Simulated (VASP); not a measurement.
# CaO (Fm-3m) in VASP: further runs

Runs on CaO. Level: PBE+D3(BJ). Tasks: single point, relaxation of cell and atoms.

Everything below comes from runs of VASP 6.6.1. Logs are shortened: lines on timing, memory, paths and dates and some standing lists are left out, and cuts for length are marked.

## (1) The cell of the first run

Symmetry: Fm-3m, No. 225, cubic system. The conventional cell has a = 4.783 Å, b = 4.783 Å, c = 4.783 Å, α = 90.00°, β = 90.00°, γ = 90.00°. Ca (site symmetry m-3m) has 6 O at 2.39 Å within 3.2 Å. O (site symmetry m-3m) has 6 Ca at 2.39 Å within 3.2 Å.

## (2) Single point, PBE+D3(BJ)

INCAR reads:

```
PREC = Accurate
ENCUT = 600
EDIFF = 1E-6
ISMEAR = 0
SIGMA = 0.02
LREAL = False
LASPH = True
NELM = 120
ALGO = Normal
ISIF = 2
LWAVE = False
LCHARG = False
GGA = PE
IVDW = 12
NBANDS = 15
GGA_COMPAT = False
```

KPOINTS reads:

```
regular mesh
0
Gamma
  8 8 8
```

POSCAR reads:

```
CaO
1.0
    0.0000000000      2.3916960536      2.3916960536
    2.3916960536      0.0000000000      2.3916960536
    2.3916960536      2.3916960536      0.0000000000
Ca O
1 1
Direct
    0.0000000000      0.0000000000      0.0000000000
    0.5000000000      0.5000000000      0.5000000000
```

Potentials or basis: VASP PAW PBE potentials, release 64 (Ca_sv, O).

Command:

```bash
$ cat potpaw_PBE.64/Ca_sv/POTCAR potpaw_PBE.64/O/POTCAR > POTCAR
$ mpirun -np 1 vasp_std > vasp.out
```

OUTCAR:

```text
PREC = Accurate
   ENCUT = 600
   EDIFF = 1E-6
   ISMEAR = 0
   LREAL = False
   LASPH = True
   NELM = 120
   ISIF = 2
   GGA = PE
   IVDW = 12
 IVDW          = 12

 ion  position               nearest neighbor table
   1  0.000  0.000  0.000-   2 2.39   2 2.39   2 2.39   2 2.39   2 2.39   2 2.39
   2  0.500  0.500  0.500-   1 2.39   1 2.39   1 2.39   1 2.39   1 2.39   1 2.39

  LATTYP: Found a face centered cubic cell.
 ALAT       =     4.7833921072

  Lattice vectors:

 A1 = (   0.0000000000,   2.3916960536,   2.3916960536)
 A2 = (   2.3916960536,   0.0000000000,   2.3916960536)
 A3 = (   2.3916960536,   2.3916960536,   0.0000000000)

Analysis of symmetry for initial positions (statically):
=====================================================================
 Subroutine PRICEL returns:
 Original cell was already a primitive cell.

 Routine SETGRP: Setting up the symmetry group for a
 face centered cubic supercell.

 Subroutine GETGRP returns: Found 48 space group operations
 (whereof 48 operations were pure point group operations)
 out of a pool of 48 trial point group operations.

The static configuration has the point symmetry O_h .

Analysis of symmetry for dynamics (positions and initial velocities):
=====================================================================
 Subroutine PRICEL returns:
 Original cell was already a primitive cell.

 Routine SETGRP: Setting up the symmetry group for a
 face centered cubic supercell.

 Subroutine GETGRP returns: Found 48 space group operations
 (whereof 48 operations were pure point group operations)
 out of a pool of 48 trial point group operations.

The dynamic configuration has the point symmetry O_h .

 Subroutine INISYM returns: Found 48 space group operations
 (whereof 48 operations are pure point group operations),
 and found     1 'primitive' translations

----------------------------------------------------------------------------------------

                                     Primitive cell

  volume of cell :      27.3620

  direct lattice vectors                    reciprocal lattice vectors
     0.000000000  2.391696054  2.391696054    -0.209056665  0.209056665  0.209056665
     2.391696054  0.000000000  2.391696054     0.209056665 -0.209056665  0.209056665
     2.391696054  2.391696054  0.000000000     0.209056665  0.209056665 -0.209056665

  length of vectors
     3.382368996  3.382368996  3.382368996     0.362096765  0.362096765  0.362096765

  position of ions in fractional coordinates (direct lattice)
     0.000000000  0.000000000  0.000000000
     0.500000000  0.500000000  0.500000000

  ion indices of the primitive-cell ions
   primitive index   ion index
                 1           1
                 2           2

----------------------------------------------------------------------------------------

 KPOINTS: regular mesh

Automatic generation of k-mesh.
 Grid dimensions read from file:
 generate k-points for:    8    8    8

 Generating k-lattice:

  Cartesian coordinates                     Fractional coordinates (reciprocal lattice)
    -0.026132083  0.026132083  0.026132083     0.125000000  0.000000000  0.000000000
     0.026132083 -0.026132083  0.026132083     0.000000000  0.125000000  0.000000000
     0.026132083  0.026132083 -0.026132083     0.000000000  0.000000000  0.125000000

  Length of vectors
     0.045262096  0.045262096  0.045262096

  Shift w.r.t. Gamma in fractional coordinates (k-lattice)
     0.000000000  0.000000000  0.000000000

 Subroutine IBZKPT returns following result:
 ===========================================

 Found     29 irreducible k-points:

 Following reciprocal coordinates:
            Coordinates               Weight
  0.000000  0.000000  0.000000      1.000000
  0.125000  0.000000  0.000000      8.000000
  0.250000  0.000000  0.000000      8.000000
  0.375000  0.000000  0.000000      8.000000
  0.500000  0.000000  0.000000      4.000000
  0.125000  0.125000  0.000000      6.000000
[... 16 lines left out ...]
  0.500000  0.250000  0.125000     48.000000
 -0.375000  0.250000  0.125000     24.000000
 [... further k-points ...]
   k-points           NKPTS =     29   k-points in BZ     NKDIM =     29   number of bands    NBANDS=     15
   number of dos      NEDOS =    301   number of ions     NIONS =      2
   total plane-waves  NPLWV =  21952
   dimension x,y,z NGX =    28 NGY =   28 NGZ =   28
   dimension x,y,z NGXF=    56 NGYF=   56 NGZF=   56
   ions per type =               1   1
   NGX,Y,Z   is equivalent  to a cutoff of  13.76, 13.76, 13.76 a.u.
   NGXF,Y,Z  is equivalent  to a cutoff of  27.52, 27.52, 27.52 a.u.
 SYSTEM =  unknown system
   PREC   = accura    normal or accurate (medium, high low for compatibility)
   ISTART =      0    job   : 0-new  1-cont  2-samecut
   ICHARG =      2    charge: 1-file 2-atom 10-const
   ISPIN  =      1    spin polarized calculation?
   LNONCOLLINEAR =      F non collinear calculations
   LSORBIT =      F    spin-orbit coupling
   LASPH  =      T    aspherical Exc in radial PAW
   ENCUT  =  600.0 eV  44.10 Ry    6.64 a.u.   6.76  6.76  6.76*2*pi/ulx,y,z
   NELM   =    120;   NELMIN=  2; NELMDL= -5     # of ELM steps
   EDIFF  = 0.1E-05   stopping-criterion for ELM
   LREAL  =      F    real-space projection
   EDIFFG = 0.1E-04   stopping-criterion for IOM
   NSW    =      0    number of steps for IOM
   IBRION =     -1    ionic relax: 0-MD 1-quasi-New 2-CG
   NFREE  =      0    steps in history (QN), initial steepest desc. (CG)
   ISIF   =      2    stress and relaxation
   ISYM   =      2    0-nonsym 1-usesym 2-fastsym
   POTIM  = 0.5000    time-step for ionic-motion
   TEBEG  =    0.0;   TEEND  =   0.0 temperature during run
   PSTRESS=    0.0 pullay stress
   NELECT =      16.0000    total number of electrons
   NUPDOWN=      -1.0000    fix difference up-down
   EMIN   =  10.00;   EMAX   =-10.00  energy-range for DOS
   EFERMI =   0.00;   METHOD = LEGACY
   ISMEAR =     0;   SIGMA  =   0.02  broadening in eV -4-tet -1-fermi 0-gaus
   EFERMI_NEDOS =   21; number of points for ismear=-14 and -15
   IALGO  =     38    algorithm
   IMIX   =      4    mixing-type and parameters
     AMIX     =   0.40;   BMIX     =  1.00
     AMIX_MAG =   1.60;   BMIX_MAG =  1.00
  volume/ion in A,a.u.               =      13.68        92.32
  Fermi-wavevector in a.u.,A,eV,Ry     =   1.368985  2.587007 25.498967  1.874121
  Thomas-Fermi vector in A             =   2.494901
   LORBIT       =      0    0 simple, 1 ext, 2 COOP (PROOUT), +10 PAW based schemes
   GGA     = PE    functional components
   LHFCALC =     F    Hartree Fock is set to
   AEXX    =    0.0000 exact exchange contribution
   IVDW    =    12    specifies the selected vdW correction
   LEPSILON=     F    determine dielectric tensor
   LRPA    =     F    only Hartree local field effects (RPA)
 non-spin polarized calculation
 Gauss-broadening in eV      SIGMA  =   0.02
  energy-cutoff  :      600.00
  volume of cell :       27.36
 maximum number of plane-waves:       941
   NGX = 13   NGY = 13   NGZ = 13

 number of electron      15.9999997 magnetization

 Free energy of the ion-electron system (eV)
  ---------------------------------------------------
  ext. energy  EPLUGINS =         0.00000000
  ---------------------------------------------------
  free energy    TOTEN  =       -12.79546924 eV

  energy without entropy =      -12.79546924  energy(sigma->0) =      -12.79546924

 E-fermi :   2.5659     XC(G=0): -10.5456

 val. band max:        2.4310377716   @ k =   0.0000   0.0000   0.0000
 cond. band min:       6.0629077592   @ k =   0.5000   0.5000   0.0000
 fundamental gap:      3.6318699876
 Fermi energy:         2.5659009568

 k-point     1 :       0.0000    0.0000    0.0000
  band No.  band energies     occupation
      1     -35.1467      2.00000
      2     -15.9002      2.00000
      3     -15.9002      2.00000
      4     -15.9002      2.00000
      5     -13.1294      2.00000
      6       2.4310      2.00000
      7       2.4310      2.00000
      8       2.4310      2.00000
      9       7.2628      0.00000
     10       8.6923      0.00000
     11       8.6923      0.00000
     12       8.6923      0.00000
     13      10.2214      0.00000
     14      10.2214      0.00000
     15      17.5957      0.00000

 k-point     2 :       0.1250    0.0000    0.0000
  band No.  band energies     occupation
      1     -35.1308      2.00000
      2     -16.1277      2.00000
      3     -15.9084      2.00000
      4     -15.9084      2.00000
      5     -12.8919      2.00000
      6       1.8925      2.00000
      7       2.2150      2.00000
      8       2.2150      2.00000
      9       7.9485      0.00000
     10       8.6548      0.00000
     11       8.9614      0.00000
     12       8.9614      0.00000
     13      10.5980      0.00000
     14      10.5980      0.00000
     15      18.1887      0.00000

 k-point     3 :       0.2500    0.0000    0.0000
  band No.  band energies     occupation
      1     -35.0921      2.00000
      2     -16.5758      2.00000
      3     -15.9282      2.00000
      4     -15.9282      2.00000
      5     -12.4180      2.00000
      6       0.8800      2.00000
      7       1.7530      2.00000
      8       1.7530      2.00000
      9       8.7315      0.00000
     10       9.4134      0.00000
     11       9.6675      0.00000
     12       9.6675      0.00000
     13      11.5026      0.00000
     14      11.5026      0.00000
     15      18.5250      0.00000

 k-point     4 :       0.3750    0.0000    0.0000
  band No.  band energies     occupation
      1     -35.0531      2.00000
      2     -16.9431      2.00000
      3     -15.9478      2.00000
      4     -15.9478      2.00000
      5     -12.0214      2.00000
      6       0.0638      2.00000
      7       1.3523      2.00000
      8       1.3523      2.00000
      9       9.1989      0.00000
     10      10.4847      0.00000
     11      10.4847      0.00000
     12      10.6414      0.00000
     13      12.4859      0.00000
     14      12.4859      0.00000
     15      17.4171      0.00000
[... 307 lines left out ...]
 k-point    22 :       0.3750    0.2500    0.1250
  band No.  band energies     occupation
      1     -35.0639      2.00000
      2     -16.6155      2.00000
      3     -16.0670      2.00000
      4     -15.9659      2.00000
      5     -12.3739      2.00000
      6       0.5903      2.00000
      7       1.6354      2.00000
      8       1.9118      2.00000
      9       7.8315      0.00000
     10       9.6468      0.00000
     11      10.3723      0.00000
     12      10.7020      0.00000
     13      11.4922      0.00000
     14      12.7226      0.00000
     15      19.0018      0.00000

 k-point    23 :       0.5000    0.2500    0.1250
  band No.  band energies     occupation
      1     -35.0330      2.00000
      2     -16.7760      2.00000
      3     -16.1350      2.00000
      4     -16.0049      2.00000
      5     -12.2249      2.00000
      6       0.4096      2.00000
      7       1.3402      2.00000
      8       1.5799      2.00000
      9       8.3465      0.00000
     10      10.0096      0.00000
     11      10.9762      0.00000
     12      11.0943      0.00000
     13      12.4615      0.00000
     14      13.6734      0.00000
     15      17.3956      0.00000

 k-point    24 :      -0.3750    0.2500    0.1250
  band No.  band energies     occupation
      1     -35.0201      2.00000
      2     -16.8407      2.00000
      3     -16.1508      2.00000
      4     -16.0316      2.00000
      5     -12.1680      2.00000
      6       0.3579      2.00000
      7       1.2892      2.00000
      8       1.3546      2.00000
      9       9.2370      0.00000
     10       9.3182      0.00000
     11      11.2723      0.00000
     12      11.4800      0.00000
     13      12.7546      0.00000
     14      14.4913      0.00000
     15      16.4549      0.00000

 [... further k-points ...]

------------------------ aborting loop because EDIFF is reached ----------------------------------------

 Edisp (eV)   -0.55250

 E8    (eV) :    -0.2479

  FORCE on cell =-STRESS in cart. coord.  units (eV):
  Direction    XX          YY          ZZ          XY          YZ          ZX
  --------------------------------------------------------------------------------------
  -------------------------------------------------------------------------------------
  Total       0.08488     0.08488     0.08488     0.00000     0.00000     0.00000
  in kB       4.97042     4.97042     4.97042     0.00000     0.00000     0.00000
  external pressure =        4.97 kB  Pullay stress =        0.00 kB

 VOLUME and BASIS-vectors are now :
 -----------------------------------------------------------------------------
  energy-cutoff  :      600.00
  volume of cell :       27.36
      direct lattice vectors                 reciprocal lattice vectors
     0.000000000  2.391696054  2.391696054    -0.209056665  0.209056665  0.209056665
     2.391696054  0.000000000  2.391696054     0.209056665 -0.209056665  0.209056665
     2.391696054  2.391696054  0.000000000     0.209056665  0.209056665 -0.209056665

 POSITION                                       TOTAL-FORCE (eV/Angst)
 -----------------------------------------------------------------------------------
      0.00000      0.00000      0.00000         0.000000     -0.000000      0.000000
      2.39170      2.39170      2.39170        -0.000000      0.000000     -0.000000
 -----------------------------------------------------------------------------------
    total drift:                                0.000000      0.000000      0.000000

  FREE ENERGIE OF THE ION-ELECTRON SYSTEM (eV)
  ---------------------------------------------------
  free  energy   TOTEN  =       -13.3479677365 eV

  energy  without entropy=      -13.3479677365  energy(sigma->0) =      -13.34796774
```

Run time: 14 s. Hardware: 1 thread of Intel Xeon 8481C, shared host; peak memory 0.17 GiB.

What came out:

```yaml
Free_energy: -13.3480 eV
Pressure: 0.5 GPa
Band_gap_on_the_k_mesh: 3.63 eV (least direct gap 4.00 eV)
Dispersion_energy_per_atom: -0.276 eV
```

A k mesh can miss the band edges.

## (3) Relaxation of cell and atoms, PBE+D3(BJ)

This run uses another cell than the first one, of 14.09 Å³/atom.

INCAR reads:

```
PREC     = Accurate       # precision mode
ENCUT    = 600            # plane-wave cutoff, eV
EDIFF    = 1E-7           # SCF threshold, eV
ISMEAR   = 0              # smearing method
SIGMA    = 0.02           # smearing width, eV
LREAL    = F              # projectors in reciprocal space
LASPH    = T              # aspherical terms in the spheres
NELM     = 120            # most SCF steps
ALGO     = Normal         # electronic algorithm
ISIF     = 3              # what is computed and relaxed
LWAVE    = F              # write WAVECAR
LCHARG   = F              # write CHGCAR
GGA      = PE             # functional
IVDW     = 12             # dispersion correction
IBRION   = 2              # ionic algorithm
NSW      = 70             # ionic steps
EDIFFG   = -0.005         # ionic threshold
GGA_COMPAT= F            
NELMIN   = 4
```

KPOINTS reads:

```
Automatic mesh
0
Gamma
  8 8 8
```

POSCAR reads:

```
CaO
1.0
    0.0000000000      2.4150559802      2.4150559802
    2.4150559802      0.0000000000      2.4150559802
    2.4150559802      2.4150559802      0.0000000000
Ca O
1 1
Direct
    0.0000000000      0.0000000000      0.0000000000
    0.5000000000      0.5000000000      0.5000000000
```

Potentials or basis: VASP PAW PBE potentials, release 64 (Ca_sv, O).

Command:

```bash
$ cat potpaw_PBE.64/Ca_sv/POTCAR potpaw_PBE.64/O/POTCAR > POTCAR
$ mpirun -np 1 vasp_std > vasp.out
```

Wall time 52 s (1 thread of AMD EPYC (Zen 3), shared host); peak memory 0.15 GiB.

Results (log left out):

```
Free energy                           : -13.3495 eV
Relaxed volume                        : 13.74 Å³/atom
Relaxed cell                          : a = 3.387 Å, b = 3.387 Å, c = 3.387 Å, α = 60.00°, β = 60.00°, γ = 60.00°
Space group after relaxing (to 0.1 Å) : Fm-3m (No. 225)
Energy gained by relaxing             : 2.9 meV/atom
Ionic steps                           : 3
Pressure after relaxing               : 0.0 GPa
Band gap on the k mesh                : 3.63 eV (least direct gap 4.01 eV)
Dispersion energy per atom            : -0.275 eV
```

Step by step:
```tsv
step	energy change (eV)	largest force (eV/Å)	pressure (GPa)	volume (Å³)
1	0.0000	0.0000	-2.63	28.17
2	-0.0050	0.0000	1.02	27.24
3	-0.0058	0.0000	0.00	27.48
```

Final structure:
```xyz
2
Lattice="0.0000 2.3952 2.3952 2.3952 0.0000 2.3952 2.3952 2.3952 0.0000" Properties=species:S:1:pos:R:3 pbc="T T T"
Ca    0.0000    0.0000    0.0000
O     2.3952    2.3952    2.3952
```

Levels at points of the mesh, in eV from the valence-band top:
```tsv
k point	band 5	band 6	band 7	band 8	band 9	band 10	band 11	band 12
(0.00, 0.00, 0.00)	-15.55	0.00	0.00	0.00	4.80	6.25	6.25	6.25
(0.50, 0.00, 0.00)	-14.31	-2.66	-1.22	-1.22	7.10	8.41	8.41	8.58
(0.50, 0.50, 0.00)	-15.31	-1.30	-0.37	-0.37	3.63	8.12	8.95	9.60
```
